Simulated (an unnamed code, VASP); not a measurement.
# One calculation of LiW3, two programs

```
Li W
1.0
     2.99595    0.00000    0.00000
     0.00000    2.99595    0.00000
     0.00000    0.00000    6.74673
Li W
1 3
Direct
  0.50000 0.50000 0.00000
  0.50000 0.50000 0.64949
  0.50000 0.50000 0.35051
  0.00000 0.00000 0.50000
```

Alike in both runs: task relaxation of cell and atoms; functional PBE; k mesh 6 × 6 × 4; occupations gaussian, width 0.1 eV; no spin polarisation.

```csv
,VASP,unnamed code
version,VASP 6.6.1,unnamed code
potentials or method,"VASP PAW PBE potentials, release 64 (Li_sv, W_sv)","scalar-relativistic, plane waves, PAW"
plane-wave cutoff (eV),600,420
valence electrons in the cell,45,45
```

|  | VASP | unnamed code | unnamed code less VASP |
| --- | --- | --- | --- |
| gap on the k mesh at the Fermi level, each at its own relaxed structure (eV) | none | none | - |
| relaxed volume (Å³/atom) | 20.00 | 20.06 | +0.061 |
| relaxed length of the cell vector where the two differ most in proportion (Å) | 8.960 | 9.007 | +0.0469 |

A gap of «none» marks a metal or a gap that the smearing closes.

Spin-orbit coupling is off throughout. Noted on VASP's run: the cutoff is under 1.25 times that of the potentials, so the pressure is a little rough; the volume moved by over 15 %.

Run times:

- unnamed code: 33 s of wall time on 1 thread of an Intel Xeon Platinum 8581C (Emerald Rapids), started by `dft run input.yaml --threads 1 --pin off --max-ram 2560MiB --backend cpu --events-out ev --progress --plain --runs-dir out`.

Each time is that of a single run on a shared host, so it is rough. The unnamed code's time covers its whole relaxation, of 15 steps. The unnamed code was a development build.
